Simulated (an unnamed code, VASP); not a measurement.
**BeH2 in VASP and in the unnamed code**

File POSCAR:

```
BeH2
1.0
    0.0000000000      1.9749473532      1.9749473532
    1.9749473532      0.0000000000      1.9749473532
    1.9749473532      1.9749473532      0.0000000000
Be H
1 2
Direct
    0.0000000000      0.0000000000      0.0000000000
    0.2500000000      0.2500000000      0.2500000000
    0.7500000000      0.7500000000      0.7500000000
```

The input INCAR.step1:

```
SYSTEM = BeH2
ALGO     = Normal         ! electronic algorithm
EDIFF    = 1E-5           ! SCF threshold, eV
ENCUT    = 520            ! plane-wave cutoff, eV
GGA      = PE             ! functional
GGA_COMPAT= .FALSE.      
ISIF     = 2              ! what is computed and relaxed
ISMEAR   = -1             ! smearing method
LASPH    = .TRUE.         ! aspherical terms in the spheres
LREAL    = .FALSE.        ! projectors in reciprocal space
LWAVE    = .TRUE.         ! write WAVECAR
NBANDS   = 9              ! bands
NELM     = 120            ! most SCF steps
PREC     = Accurate       ! precision mode
SIGMA    = 0.02           ! smearing width, eV
```

Contents of INCAR.step2:

```
SYSTEM = BeH2
AEXX     = 0.5            ! exact-exchange fraction
ALGO     = Normal         ! electronic algorithm
EDIFF    = 1E-6           ! SCF threshold, eV
ENCUT    = 520            ! plane-wave cutoff, eV
GGA      = PE             ! functional
GGA_COMPAT= .FALSE.      
ISIF     = 2              ! what is computed and relaxed
ISMEAR   = -1             ! smearing method
ISTART   = 1            
LASPH    = .TRUE.         ! aspherical terms in the spheres
LCHARG   = .TRUE.         ! write CHGCAR
LELF     = .TRUE.         ! ELF
LHFCALC  = .TRUE.         ! exact exchange
LREAL    = .FALSE.        ! projectors in reciprocal space
LVHAR    = .TRUE.       
LWAVE    = .FALSE.        ! write WAVECAR
NBANDS   = 9              ! bands
NELM     = 120            ! most SCF steps
PREC     = Accurate       ! precision mode
PRECFOCK = Normal       
SIGMA    = 0.02           ! smearing width, eV
```

File KPOINTS:

```
k-points
0
G
  6 6 6
  0 0 0
```

Input for the unnamed code:

```yaml
crystal:
  lattice:
    - [0.0, 1.9749473532, 1.9749473532]
    - [1.9749473532, 0.0, 1.9749473532]
    - [1.9749473532, 1.9749473532, 0.0]
  atoms:
    - { symbol: Be, position: [0.0, 0.0, 0.0] }
    - { symbol: H, position: [0.25, 0.25, 0.25] }
    - { symbol: H, position: [0.75, 0.75, 0.75] }
kpoints:
  mp_grid: { grid: [6, 6, 6] }
hamiltonian:
  xc: { exchange: pbe, correlation: pbe, exx: { coeff: 0.5 } }
scf:
  occupations: { method: fermi_dirac, width: 0.02 }
  n_extra_bands: 4
output:
  forces: true
  stress: true
  eigenvalues: true
```

Alike in both runs: task single point; functional PBE-based global hybrid with 50 % exact exchange with a share of 0.5 of exact exchange; k mesh 6 × 6 × 6; occupations fermi-dirac, width 0.02 eV; no spin polarisation.

```csv
,VASP,unnamed code
version,VASP 6.6.1,unnamed code
potentials or method,"VASP PAW PBE potentials, release 64 (Be, H)",plane waves
plane-wave cutoff (eV),520,420
valence electrons in the cell,4,4
```

```tsv
	VASP	unnamed code	unnamed code less VASP
pressure (GPa)	-3.1	-2.8	+0.24
```

VASP's potentials were made for PBE, not for PBE-based global hybrid with 50 % exact exchange. The functional is the same, so the differences come from potentials, cutoffs and numerics. The unnamed code's warnings: filled band counts differ across k points, stress exchange threshold loose, stress scf threshold loose.

The k mesh is coarse, so the values compare programs but aren't converged.

Time and hardware:

|  | VASP | unnamed code |
| --- | --- | --- |
| wall time | not given | 2.1 s |
| run on | 1 core | 4 threads |
| processor | Intel Xeon 8481C | Arm Neoverse V1 |
| launch command | `mpirun -np 1 vasp_std > vasp.out` | `dft run input.yaml --threads 4 --pin off --max-ram 3686MiB --backend cpu --events-out ev --progress --plain --runs-dir out` |

Each time is that of a single run on a host shared with other jobs, which can slow it. A time includes anything else that the run computed. The unnamed code was a development build.
